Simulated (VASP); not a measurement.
Set up this calculation in VASP 6.6.1, as the native input.

```yaml
Task: relaxation of the atoms
Functional: PBE
Potentials_or_basis: VASP PAW PBE potentials, release 64 (Al, La, Bi_d)
Cutoff: 520 eV
k_mesh: 7 × 7 × 7
Occupations: methfessel-paxton, width 0.1594 eV
Spin: no spin polarisation
Dipole_correction: no
Further_INCAR_settings: ALGO = Normal; EDIFF = 1e-07; IBRION = 2; EDIFFG = -0.01; NSW = 60
```

The structure of LaAl2Bi2 lies in POSCAR:

```
LaAl2Bi2
1.0
    0.0000000000      4.7737710000      0.0000000000
    4.7737710000      0.0000000000      0.0000000000
    2.3868850000      2.3868850000     -6.1257090000
Al La Bi
2 1 2
Direct
    0.7500000000      0.2500000000      0.5000000000
    0.2500000000      0.7500000000      0.5000000000
    0.0000000000      0.0000000000      0.0000000000
    0.3780000000      0.3780000000      0.2440000000
    0.6220000000      0.6220000000      0.7560000000
```

The input as run:

INCAR

```
PREC     = Accurate       # precision mode
ENCUT    = 520            # plane-wave cutoff, eV
EDIFF    = 1E-7           # SCF threshold, eV
ISMEAR   = 1              # smearing method
SIGMA    = 0.1594         # smearing width, eV
LREAL    = False          # projectors in reciprocal space
LASPH    = True           # aspherical terms in the spheres
NELM     = 100            # most SCF steps
ALGO     = Normal         # electronic algorithm
ISIF     = 2              # what is computed and relaxed
LWAVE    = False          # write WAVECAR
LCHARG   = False          # write CHGCAR
GGA      = PE             # functional
IBRION   = 2              # ionic algorithm
NSW      = 60             # ionic steps
EDIFFG   = -0.01          # ionic threshold
KPAR     = 2
```

KPOINTS

```
regular mesh
0
Gamma
  7 7 7
```

Potentials or basis: VASP PAW PBE potentials, release 64 (Al, La, Bi_d).

Command:

```sh
$ cat potpaw_PBE.64/Al/POTCAR potpaw_PBE.64/La/POTCAR potpaw_PBE.64/Bi_d/POTCAR > POTCAR
$ mpirun -np 2 vasp_std > vasp.out
```

It gave:

```json
{"Energy gained by relaxing": "3.6 meV/atom", "Ionic steps": "3", "Pressure after relaxing": "3.3 GPa", "Band gap on the k mesh": "zero (an odd number of electrons rules out a gap without spin polarisation)"}
```

Caveat: spin-orbit coupling is left out, which moves the levels of the heavy elements.

It took 6.1 min on 2 MPI ranks on Intel(R) Xeon(R) Platinum 8259CL CPU @ 2.50GHz (Skylake/Cascade Lake) (shared host), peak memory 0.37 GiB a rank.
